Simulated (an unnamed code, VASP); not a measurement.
**Ti3Al in VASP and in the unnamed code**

```
Ti Al
1.0
     4.75540    0.00000    0.00000
    -2.37770    4.11830    0.00000
     0.00000    0.00000    4.47640
Ti Al
3 1
Direct
  0.33534 0.00000 0.00000
  0.00000 0.33534 0.00000
  0.66466 0.66466 0.00000
  0.00000 0.00000 0.50000
```

Alike in both runs: functional PBE; k mesh 6 × 6 × 4; occupations gaussian, width 0.1 eV; no spin polarisation.

The unnamed code relaxed the structure, and its values are those at the end. VASP's run is a single point on that final structure, the one shown.

|  | VASP | unnamed code |
| --- | --- | --- |
| version | VASP 6.6.1 | unnamed code |
| potentials or method | VASP PAW PBE potentials, release 64 (Ti_sv, Al) | scalar-relativistic, plane waves, PAW |
| plane-wave cutoff (eV) | 520 | 420 |
| valence electrons in the cell | 39 | 39 |

|  | VASP | unnamed code | unnamed code less VASP |
| --- | --- | --- | --- |
| gap on the k mesh at the Fermi level (eV) | none | none | - |
| pressure (GPa) | -0.1 | 0.0 | +0.14 |
| rms of the force components (eV/Å) | 0.003 | 0.007 | +0.0042 |

A gap of «none» marks a metal or a gap that the smearing closes. The functional is the same, so the differences come from potentials, cutoffs and numerics.

Time and hardware:

|  | VASP | unnamed code |
| --- | --- | --- |
| wall time | not given | 27 s |
| run on | 1 core | 1 thread |
| processor | Intel Xeon 8259CL | Intel Xeon Platinum 8559C (Emerald Rapids) |
| launch command | `mpirun -np 1 vasp_std > vasp.out` | `dft run input.yaml --threads 1 --pin off --max-ram 2560MiB --backend cpu --events-out ev --progress --plain --runs-dir out` |

Each time is that of a single run on a shared host, so it is rough. The unnamed code's time covers its whole relaxation, of 15 steps. The unnamed code was a development build.
